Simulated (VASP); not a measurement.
K: single point with HSE06

K:

```
K
1.0
    -2.67474    2.67474    2.67474
     2.67474   -2.67474    2.67474
     2.67474    2.67474   -2.67474
K
1
Direct
  0.00000 0.00000 0.00000
```

```yaml
Program: VASP 6.6.1
Task: single point
Functional: HSE06
Potentials_or_basis: VASP PAW PBE potentials, release 64 (K_sv)
Cutoff: 520 eV
k_mesh: 6 × 6 × 6
Occupations: fermi-dirac, width 0.1 eV
Spin: no spin polarisation
Dipole_correction: no
Grid_for_exact_exchange_PRECFOCK: Normal
Further_INCAR_settings: ALGO = Normal; EDIFF = 1e-06; NBANDS = 10
Share_of_exact_exchange: 0.25
Screening_parameter: 0.2079 1/Å
```

* Pressure: 0.0 GPa
* Band gap on the k mesh: zero (an odd number of electrons rules out a gap without spin polarisation)

Levels at points of the mesh, in eV from the Fermi level:
```csv
k point,band 2,band 3,band 4,band 5,band 6,band 7
"(0.00, 0.00, 0.00)",-17.30,-17.30,-17.30,-2.48,4.85,4.85
"(0.50, 0.00, 0.00)",-17.36,-17.32,-17.30,0.55,0.69,3.60
"(0.50, 0.50, 0.50)",-17.35,-17.35,-17.35,1.97,1.97,3.62
```

Run time: 13 min on 1 thread of AMD EPYC 7R13 Processor (Zen 3), on a shared host, peak memory 0.3 GiB.

Caveat: the PAW data sets were made with another functional, which shifts forces and pressure a little.
